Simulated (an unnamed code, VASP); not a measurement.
Al: VASP beside the unnamed code

```
Al
1.0
     3.18874    3.18874   -3.18874
    -3.18874   -3.18874   -3.18874
    -3.18874    3.18874    3.18874
Al
8
Direct
  0.98746 0.48746 0.00000
  0.50000 0.50000 0.00000
  0.00000 0.50000 0.50000
  0.50000 0.50000 0.50000
  0.00000 0.00000 0.00000
  0.50000 0.00000 0.00000
  0.00000 0.00000 0.50000
  0.50000 0.00000 0.50000
```

Alike in both runs: task single point; functional r2SCAN; k mesh 14 × 14 × 14; occupations gaussian, width 0.15 eV; no spin polarisation.

|  | VASP | unnamed code |
| --- | --- | --- |
| version | VASP 6.6.1 | unnamed code |
| potentials or method | VASP PAW PBE potentials, release 64 (Al) | scalar-relativistic, plane waves, PAW |
| plane-wave cutoff (eV) | 520 | 500 |
| valence electrons in the cell | 24 | 24 |

|  | VASP | unnamed code | unnamed code less VASP |
| --- | --- | --- | --- |
| gap on the k mesh at the Fermi level (eV) | none | none | - |
| pressure (GPa) | -0.3 | 0.0 | +0.31 |
| rms of the force components (eV/Å) | 0.116 | 0.116 | +0.0005 |

VASP's potentials were made for PBE, not for r2SCAN. Atom by atom the forces differ by 0.000 eV/Å (rms over components). A gap of «none» marks a metal or a gap that the smearing closes. The functional is the same, so the differences come from potentials, cutoffs and numerics.

Cost of the runs:

|  | VASP | unnamed code |
| --- | --- | --- |
| wall time | not given | 131 s |
| run on | 1 core | 1 thread |
| processor | AMD EPYC 9755 | Arm Neoverse V1 |
| launch command | `mpirun -np 1 vasp_std > vasp.out` | `dft run input.yaml --threads 1 --pin off --max-ram 2560MiB --backend cpu --events-out ev --progress --plain --runs-dir out` |

Each time is that of a single run on a shared host, so it is rough. A time includes anything else that the run computed. The unnamed code was a development build. These times show the scale of the cost.
